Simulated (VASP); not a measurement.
A run of VASP 6.6.1 is set up as follows.

File INCAR:

```
PREC     = Accurate       # precision mode
ENCUT    = 520            # plane-wave cutoff, eV
EDIFF    = 1E-6           # SCF threshold, eV
ISMEAR   = -1             # smearing method
SIGMA    = 0.01           # smearing width, eV
LREAL    = F              # projectors in reciprocal space
LASPH    = T              # aspherical terms in the spheres
NELM     = 120            # most SCF steps
ALGO     = Normal         # electronic algorithm
ISIF     = 2              # what is computed and relaxed
LWAVE    = F              # write WAVECAR
LCHARG   = F              # write CHGCAR
GGA      = PE             # functional
NBANDS   = 104            # bands
GGA_COMPAT= F
```

File KPOINTS:

```
regular mesh
0
Gamma
  1 1 1
```

The input POSCAR:

```
Hf7GeO15
1.0
   -3.6047748000      3.6047748000      5.2647067900
    3.6047748000     -3.6047748000      5.2647067900
    3.6047748000      3.6047748000     -5.2647067900
Hf Ge O
7 1 15
Direct
   -0.0557758636     -0.0363764547      0.4487452309
    0.0284276811      0.4810892454     -0.0213170043
    0.4842514124     -0.0517285328     -0.0828304170
   -0.0069691841      0.0191467330     -0.0329662757
   -0.0017023081      0.4524361862      0.4617289823
    0.4690764327     -0.0411469798      0.4549750237
    0.4882113587      0.4949413215     -0.0414206180
    0.6157996150      0.5180261008      0.5608232448
    0.1197184521      0.3162974450      0.7008448905
    0.1536927137      0.8145699202      0.3673773185
    0.6241302980      0.8230388401      0.7052491878
    0.5175534030      0.1856373842      0.8456080252
    0.3639821882      0.6187981062      0.1810279521
    0.8505652970      0.1049669866      0.2093370715
    0.9632358391      0.6607481497      0.7907278979
    0.0620040328      0.3771036058      0.1976550657
    0.1848841802      1.0051098986      0.8339142295
    0.7183244818      0.5468738269      0.8857008210
    0.5927547201      0.9016325451      0.2140158658
    0.2819611622      0.1030458247      0.3026234815
    0.3282855619      0.6129713070      0.7172284382
    0.8282022599      0.1206300420      0.7059604667
    0.7926229258      0.6265194843      0.3345577926
```

Potentials or basis: VASP PAW PBE potentials, release 64 (Hf_pv, Ge_d, O).

Run with:

```sh
$ cat potpaw_PBE.64/Hf_pv/POTCAR potpaw_PBE.64/Ge_d/POTCAR potpaw_PBE.64/O/POTCAR > POTCAR
$ mpirun -np 1 vasp_gam > vasp.out
```

Estimate the pressure.

0.4 GPa.

What does it give for the largest force?

0.161 eV/Å.

Stress tensor (GPa, compression positive):
```
-0.66  2.46  0.10
 2.46 -0.54  1.41
 0.10  1.41  2.51
```

Caveat: the k points lie up to 1.06 Å⁻¹ apart, too coarse for converged energies, forces and pressures.

Time and hardware: the PBE single point behind this (23 atoms in its input) needed 2.5 min of wall time on one MPI rank of Intel Xeon 8259CL. The host was shared with other jobs, which can slow a run.
